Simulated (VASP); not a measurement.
# WSe2 (P6_3/mmc) in VASP: notebook, part 3 of 3

VASP 6.6.1. The steps go on from the part before.

## (4) Relaxation of cell and atoms, PBEsol, target pressure 2 GPa, at which the enthalpy is minimised

This run uses another cell than the first one, of 20.03 Å³/atom.

The input, INCAR:

```
PREC = Accurate
ENCUT = 600
EDIFF = 1E-6
ISMEAR = 0
SIGMA = 0.02
LREAL = F
LASPH = T
NELM = 100
ALGO = Normal
ISIF = 3
LWAVE = F
LCHARG = F
GGA = PS
IBRION = 2
NSW = 70
EDIFFG = -0.008
PSTRESS = 20.0
```

The input, KPOINTS:

```
regular mesh
0
Gamma
  12 12 2
```

The input, POSCAR:

```
WSe2
1.0
    3.2502119292      0.0000000000      0.0000000000
   -1.6251059646      2.8147660984      0.0000000000
    0.0000000000      0.0000000000     13.1392457520
W Se
2 4
Direct
    0.6666666667      0.3333333333      0.7500000000
    0.3333333333      0.6666666667      0.2500000000
    0.3333333333      0.6666666667      0.8766071965
    0.6666666667      0.3333333333      0.3766071965
    0.3333333333      0.6666666667      0.6233928035
    0.6666666667      0.3333333333      0.1233928035
```

Potentials or basis: VASP PAW PBE potentials, release 64 (W_sv, Se).

The run is started by

```sh
$ cat potpaw_PBE.64/W_sv/POTCAR potpaw_PBE.64/Se/POTCAR > POTCAR
$ mpirun -np 1 vasp_std > vasp.out
```

OUTCAR:

```text
PREC = Accurate
   ENCUT = 600
   EDIFF = 1E-6
   ISMEAR = 0
   LREAL = F
   LASPH = T
   NELM = 100
   ISIF = 3
   GGA = PS
   IBRION = 2
   NSW = 70
   EDIFFG = -0.008
   PSTRESS = 20.0

 ion  position               nearest neighbor table
   1  0.667  0.333  0.750-   3 2.51   5 2.51   3 2.51   5 2.51   3 2.51   5 2.51
   2  0.333  0.667  0.250-   4 2.51   6 2.51   4 2.51   6 2.51   4 2.51   6 2.51
   3  0.333  0.667  0.877-   1 2.51   1 2.51   1 2.51
   4  0.667  0.333  0.377-   2 2.51   2 2.51   2 2.51
   5  0.333  0.667  0.623-   1 2.51   1 2.51   1 2.51
   6  0.667  0.333  0.123-   2 2.51   2 2.51   2 2.51

  LATTYP: Found a hexagonal cell.
 ALAT       =     3.2502119292
 C/A-ratio  =     4.0425812342

  Lattice vectors:

 A1 = (   3.2502119292,   0.0000000000,   0.0000000000)
 A2 = (  -1.6251059646,   2.8147660984,   0.0000000000)
 A3 = (   0.0000000000,   0.0000000000,  13.1392457520)

Analysis of symmetry for initial positions (statically):
=====================================================================
 Subroutine PRICEL returns:
 Original cell was already a primitive cell.

 Routine SETGRP: Setting up the symmetry group for a
 hexagonal supercell.

 Subroutine GETGRP returns: Found 24 space group operations
 (whereof 12 operations were pure point group operations)
 out of a pool of 24 trial point group operations.

The static configuration has the point symmetry D_3d.
 The point group associated with its full space group is D_6h.

Analysis of symmetry for dynamics (positions and initial velocities):
=====================================================================
 Subroutine PRICEL returns:
 Original cell was already a primitive cell.

 Routine SETGRP: Setting up the symmetry group for a
 hexagonal supercell.

 Subroutine GETGRP returns: Found 24 space group operations
 (whereof 12 operations were pure point group operations)
 out of a pool of 24 trial point group operations.

The dynamic configuration has the point symmetry D_3d.
 The point group associated with its full space group is D_6h.

 Subroutine INISYM returns: Found 24 space group operations
 (whereof 12 operations are pure point group operations),
 and found     1 'primitive' translations

----------------------------------------------------------------------------------------

                                     Primitive cell

  volume of cell :     120.2055

  direct lattice vectors                    reciprocal lattice vectors
     3.250211929  0.000000000  0.000000000     0.307672245  0.177634653  0.000000000
    -1.625105965  2.814766098  0.000000000     0.000000000  0.355269307  0.000000000
     0.000000000  0.000000000 13.139245752     0.000000000  0.000000000  0.076107869

  length of vectors
     3.250211929  3.250211929 13.139245752     0.355269307  0.355269307  0.076107869

  position of ions in fractional coordinates (direct lattice)
     0.666666667  0.333333333  0.750000000
     0.333333333  0.666666667  0.250000000
     0.333333333  0.666666667  0.876607196
     0.666666667  0.333333333  0.376607196
[... 63 lines left out ...]
  0.333333 -0.000000  0.500000      6.000000
 [... further k-points ...]
   k-points           NKPTS =     38   k-points in BZ     NKDIM =     38   number of bands    NBANDS=     31
   number of dos      NEDOS =    301   number of ions     NIONS =      6
   total plane-waves  NPLWV =  84672
   dimension x,y,z NGX =    28 NGY =   28 NGZ =  108
   dimension x,y,z NGXF=    56 NGYF=   56 NGZF=  216
   ions per type =               2   4
   NGX,Y,Z   is equivalent  to a cutoff of  14.32, 14.32, 13.66 a.u.
   NGXF,Y,Z  is equivalent  to a cutoff of  28.64, 28.64, 27.33 a.u.
 SYSTEM =  unknown system
   PREC   = accura    normal or accurate (medium, high low for compatibility)
   ISTART =      0    job   : 0-new  1-cont  2-samecut
   ICHARG =      2    charge: 1-file 2-atom 10-const
   ISPIN  =      1    spin polarized calculation?
   LNONCOLLINEAR =      F non collinear calculations
   LSORBIT =      F    spin-orbit coupling
   LASPH  =      T    aspherical Exc in radial PAW
   ENCUT  =  600.0 eV  44.10 Ry    6.64 a.u.   6.49  6.49 26.24*2*pi/ulx,y,z
   NELM   =    100;   NELMIN=  2; NELMDL= -5     # of ELM steps
   EDIFF  = 0.1E-05   stopping-criterion for ELM
   LREAL  =      F    real-space projection
   EDIFFG = -.8E-02   stopping-criterion for IOM
   NSW    =     70    number of steps for IOM
   IBRION =      2    ionic relax: 0-MD 1-quasi-New 2-CG
   NFREE  =      1    steps in history (QN), initial steepest desc. (CG)
   ISIF   =      3    stress and relaxation
   ISYM   =      2    0-nonsym 1-usesym 2-fastsym
   POTIM  = 0.5000    time-step for ionic-motion
   TEBEG  =    0.0;   TEEND  =   0.0 temperature during run
   PSTRESS=   20.0 pullay stress
   NELECT =      52.0000    total number of electrons
   NUPDOWN=      -1.0000    fix difference up-down
   EMIN   =  10.00;   EMAX   =-10.00  energy-range for DOS
   EFERMI =   0.00;   METHOD = LEGACY
   ISMEAR =     0;   SIGMA  =   0.02  broadening in eV -4-tet -1-fermi 0-gaus
   EFERMI_NEDOS =   21; number of points for ismear=-14 and -15
   IALGO  =     38    algorithm
   IMIX   =      4    mixing-type and parameters
     AMIX     =   0.40;   BMIX     =  1.00
     AMIX_MAG =   1.60;   BMIX_MAG =  1.00
  volume/ion in A,a.u.               =      20.03       135.20
  Fermi-wavevector in a.u.,A,eV,Ry     =   1.238134  2.339735 20.857417  1.532977
  Thomas-Fermi vector in A             =   2.372672
   LORBIT       =      0    0 simple, 1 ext, 2 COOP (PROOUT), +10 PAW based schemes
   GGA     = PS    functional components
   LHFCALC =     F    Hartree Fock is set to
   AEXX    =    0.0000 exact exchange contribution
   IVDW    =     0    specifies the selected vdW correction
   LEPSILON=     F    determine dielectric tensor
   LRPA    =     F    only Hartree local field effects (RPA)
 conjugate gradient relaxation of ions
 non-spin polarized calculation
 Gauss-broadening in eV      SIGMA  =   0.02
  energy-cutoff  :      600.00
  volume of cell :      120.21
 maximum number of plane-waves:      4072
 NGX is ok and might be reduce to    28

--------------------------------------- Ionic step        1  -------------------------------------------

 number of electron      52.0000001 magnetization

 Free energy of the ion-electron system (eV)
  ---------------------------------------------------
  ext. energy  EPLUGINS =         0.00000000
  ---------------------------------------------------
  free energy    TOTEN  =       -46.52423736 eV

  energy without entropy =      -46.52423736  energy(sigma->0) =      -46.52423736

------------------------ aborting loop because EDIFF is reached ----------------------------------------

  FORCE on cell =-STRESS in cart. coord.  units (eV):
  Direction    XX          YY          ZZ          XY          YZ          ZX
  --------------------------------------------------------------------------------------
  -------------------------------------------------------------------------------------
  Total        2.3346509      2.3346509      2.7921969      0.0000000     -0.0000000      0.0000000
  in kB       31.1177440     31.1177440     37.2162148      0.0000000     -0.0000000      0.0000000
  external PRESSURE =      13.1505676 kB  Pullay stress =      20.0000000 kB
[... 109 lines left out ...]
  energy  without entropy=      -46.5452147574  energy(sigma->0) =      -46.54521476

  enthalpy is  TOTEN    =       -45.0328423270 eV   P V=        1.5123724304

[... ionic steps 4 to 12 ...]

--------------------------------------- Ionic step       13  -------------------------------------------

 number of electron      52.0000002 magnetization

------------------------ aborting loop because EDIFF is reached ----------------------------------------
[... 79 lines left out ...]
--------------------------------------- Ionic step       15  -------------------------------------------

 number of electron      52.0000003 magnetization

 Free energy of the ion-electron system (eV)
  ---------------------------------------------------
  ext. energy  EPLUGINS =         0.00000000
  ---------------------------------------------------
  free energy    TOTEN  =       -46.51664657 eV

  energy without entropy =      -46.51664657  energy(sigma->0) =      -46.51664657

 E-fermi :   6.9473     XC(G=0): -11.1682

 val. band max:        6.6446858760   @ k =   0.0000   0.0000   0.0000
 cond. band min:       7.4768274856   @ k =   0.1667   0.1667   0.0000
 fundamental gap:      0.8321416095
 Fermi energy:         6.9472660157

 k-point     1 :       0.0000    0.0000    0.0000
  band No.  band energies     occupation
      1     -67.6186      2.00000
      2     -67.6186      2.00000
      3     -31.8971      2.00000
      4     -31.8971      2.00000
      5     -31.7297      2.00000
      6     -31.7297      2.00000
[... 805 lines left out ...]
     30       8.6900      0.00000
     31       9.8944      0.00000

 [... further k-points ...]
[... 5 lines left out ...]
  --------------------------------------------------------------------------------------
  -------------------------------------------------------------------------------------
  Total        1.4956291      1.4956291      1.4449034      0.0000000      0.0000000      0.0000000
  in kB       20.5838475     20.5838475     19.8857267      0.0000000      0.0000000      0.0000000
  external PRESSURE =       0.3511406 kB  Pullay stress =      20.0000000 kB
[... 25 lines left out ...]
  energy  without entropy=      -46.5166465718  energy(sigma->0) =      -46.51664657

  enthalpy is  TOTEN    =       -45.0634400297 eV   P V=        1.4532065421

 reached required accuracy - stopping structural energy minimisation
```

Run time: 38 min. Hardware: 1 thread of Oxide Virtual Turin-like, shared host; peak memory 0.35 GiB.

What came out:

```
Free energy                                                : -46.5166 eV
Relaxed volume                                             : 19.40 Å³/atom
Relaxed cell                                               : a = 3.252 Å, b = 3.252 Å, c = 12.709 Å, α = 90.00°, β = 90.00°, γ = 120.00°
Space group after relaxing (to 0.1 Å)                      : P6_3/mmc (No. 194)
Energy change on relaxing (the run minimises the enthalpy) : +1.3 meV/atom
Ionic steps                                                : 15
Pressure after relaxing                                    : 2.0 GPa
Largest force after relaxing                               : 0.005 eV/Å
Band gap on the k mesh                                     : 0.83 eV (least direct gap 1.63 eV)
```

Forces in eV/Å, atoms in the order of the input:
```
W    0.000  0.000  0.000
W    0.000  0.000  0.000
Se   0.000  0.000 -0.005
Se   0.000  0.000 -0.005
Se   0.000  0.000  0.005
Se   0.000  0.000  0.005
```

Step by step:
| step | energy change (eV) | largest force (eV/Å) | pressure (GPa) | volume (Å³) |
| --- | --- | --- | --- | --- |
| 1 | 0.0000 | 0.3995 | 3.32 | 120.21 |
| 2 | -0.0090 | 0.3952 | -1.94 | 123.09 |
| 3 | -0.0210 | 0.1229 | 1.49 | 121.15 |
| 4 | -0.0186 | 0.1010 | 1.63 | 120.52 |
| 5 | -0.0056 | 0.0359 | 2.11 | 118.61 |
| 6 | 0.0491 | 0.0961 | 3.29 | 114.86 |
| 7 | 0.0059 | 0.0084 | 2.45 | 117.53 |
| 8 | 0.0044 | 0.0053 | 2.31 | 117.37 |
| 9 | 0.0038 | 0.0470 | 1.91 | 116.88 |
| 10 | 0.0205 | 0.1338 | 1.23 | 115.88 |
| 11 | 0.0061 | 0.0673 | 1.71 | 116.58 |
| 12 | 0.0094 | 0.0140 | 2.23 | 116.28 |
| 13 | 0.0085 | 0.0050 | 2.11 | 116.35 |
| 14 | 0.0084 | 0.0060 | 2.10 | 116.35 |
| 15 | 0.0076 | 0.0053 | 2.04 | 116.41 |

Final structure:
```xyz
6
Lattice="3.2522 0.0000 0.0000 -1.6261 2.8165 0.0000 0.0000 0.0000 12.7092" Properties=species:S:1:pos:R:3 pbc="T T T"
W     1.6261    0.9388    9.5319
W     0.0000    1.8777    3.1773
Se    0.0000    1.8777   11.2128
Se    1.6261    0.9388    4.8581
Se    0.0000    1.8777    7.8511
Se    1.6261    0.9388    1.4965
```

Caveat: the cell is relaxed towards a set pressure, so the run minimises the enthalpy, not the energy; the PAW data sets were made with another functional, which shifts forces and pressure a little; spin-orbit coupling is left out, which moves the levels of the heavy elements; this functional lacks dispersion, which binds layers or chains, so the pressure and a relaxed spacing across them are unreliable.

## (5) The runs side by side

| cell | k mesh | smearing | gap on the mesh (eV) | pressure (GPa) | largest force (eV/Å) |
| --- | --- | --- | --- | --- | --- |
| relaxed to 40 GPa from a = 3.035, b = 3.035, c = 11.412 Å, angles 90.0, 90.0, 120.0°, 6 atoms, atomic positions A | 12 × 12 × 4 | gaussian 0.01 eV | none | 40.0 | 0.01 |
| relaxed to 5 GPa from a = 3.177, b = 3.177, c = 12.421 Å, angles 90.0, 90.0, 120.0°, 6 atoms, atomic positions B | 12 × 12 × 2 | gaussian 0.02 eV | 0.68 | 5.0 | - |
| relaxed to 2 GPa from a = 3.250, b = 3.250, c = 13.139 Å, angles 90.0, 90.0, 120.0°, 6 atoms, atomic positions C | 12 × 12 × 2 | gaussian 0.02 eV | 0.83 | 2.0 | 0.01 |

Alike in all rows: task relaxation of cell and atoms; level PBEsol; potentials or basis VASP PAW PBE potentials, release 64 (W_sv, Se); no spin polarisation; cutoff (eV) 600.

Caveats: the cell is relaxed towards a set pressure, so the run minimises the enthalpy, not the energy; the PAW data sets were made with another functional, which shifts forces and pressure a little; spin-orbit coupling is left out, which moves the levels of the heavy elements; this functional lacks dispersion, which binds layers or chains, so the pressure and a relaxed spacing across them are unreliable (at least some runs).

Absolute energies hang on the potentials; compare differences alone.

The gap in the log of VASP goes by the Fermi energy; the results here count the filled bands.